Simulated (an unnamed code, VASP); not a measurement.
**Cu3N: VASP beside the unnamed code**

```
N Cu
1.0
     3.81400    0.00000    0.00000
     0.00000    3.81400    0.00000
     0.00000    0.00000    3.81400
N Cu
1 3
Cartesian
  0.0000 0.0000 0.0000
  1.9070 0.0000 0.0000
  0.0000 1.9070 0.0000
  0.0000 0.0000 1.9070
```

Change from the starting cell: moments +-+ scaled by 1.4, plain SCF.

Alike in both runs: task single point; functional r2SCAN; k mesh 5 × 5 × 5; occupations fermi-dirac, width 0.1 eV; collinear spin.

|  | VASP | unnamed code |
| --- | --- | --- |
| version | VASP 6.6.1 | unnamed code |
| potentials or method | VASP PAW PBE potentials, release 64 (N, Cu) | PAW, plane waves, scalar-relativistic |
| plane-wave cutoff (eV) | 660 | 500 |
| valence electrons in the cell | 38 | 62 |

```tsv
	VASP	unnamed code	unnamed code less VASP
pressure (GPa)	-2.1	-2.8	-0.64
net moment per atom (μB)	0.00	0.00	0.000
```

VASP's potentials were made for PBE, not for r2SCAN. VASP's potentials hold 38 valence electrons a cell and the unnamed code's 62, so a difference there can come from the potentials and not from the codes. The unnamed code's warnings: seeded moment not kept, stability check not made.
